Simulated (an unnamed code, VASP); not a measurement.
One calculation of CdTe, two programs

The input INCAR:

```
ALGO = Normal
EDIFF = 1E-6
ENCUT = 500
GGA = CA
GGA_COMPAT = F
ISIF = 2
ISMEAR = 0
LASPH = T
LCHARG = F
LREAL = F
LWAVE = F
NBANDS = 16
NELM = 120
PREC = Accurate
SIGMA = 0.02
```

File KPOINTS:

```
k-points
0
Gamma
  8 8 8
```

File POSCAR:

```
CdTe
1.0
    0.0000000000      3.1047719999      3.1047719999
    3.1047719999      0.0000000000      3.1047719999
    3.1047719999      3.1047719999      0.0000000000
Cd Te
1 1
Direct
    0.0000000000      0.0000000000      0.0000000000
    0.2500000000      0.2500000000      0.2500000000
```

Input for the unnamed code:

```yaml
crystal:
  lattice:
    - [0.0, 3.1047719999, 3.1047719999]
    - [3.1047719999, 0.0, 3.1047719999]
    - [3.1047719999, 3.1047719999, 0.0]
  atoms:
    - { symbol: Cd, position: [0.0, 0.0, 0.0] }
    - { symbol: Te, position: [0.25, 0.25, 0.25] }
basis:
  ecutwfc: 420
kpoints:
  mp_grid: { grid: [8, 8, 8] }
hamiltonian:
  xc: lda
scf:
  occupations: { method: gaussian, width: 0.02 }
output:
  forces: true
  stress: true
  eigenvalues: true
```

Alike in both runs: task single point; functional LDA; k mesh 8 × 8 × 8; occupations gaussian, width 0.02 eV; no spin polarisation.

|  | VASP | unnamed code |
| --- | --- | --- |
| version | VASP 6.6.1 | unnamed code |
| potentials or method | VASP PAW LDA potentials, release 64 (Cd, Te) | scalar-relativistic, plane waves, PAW |
| plane-wave cutoff (eV) | 500 | 420 |
| valence electrons in the cell | 18 | 36 |

The unnamed code gave:

* gap on the k mesh at the Fermi level (eV): 0.91
* least direct gap on the mesh (eV): 0.91
* pressure (GPa): 5.5

Estimate VASP's values.

gap on the k mesh at the Fermi level (eV): 0.95; least direct gap on the mesh (eV): 0.95; pressure (GPa): 5.9.

LDA's correlation is that of Perdew and Zunger in VASP and of Perdew and Wang (1992) in the unnamed code. VASP's potentials hold 18 valence electrons a cell and the unnamed code's 36, so a difference there can come from the potentials and not from the codes.

Neither program's run includes spin-orbit coupling.

Time and hardware:

- unnamed code: 3.3 s of wall time on 1 thread of an Intel Xeon at 2.7 GHz, started by `dft run input.yaml --threads 1 --pin off --max-ram 3072MiB --backend cpu --events-out ev --progress --plain --runs-dir out`.

Each time is that of a single run on a shared host, so it is rough. A time includes anything else that the run computed. The unnamed code was a development build.
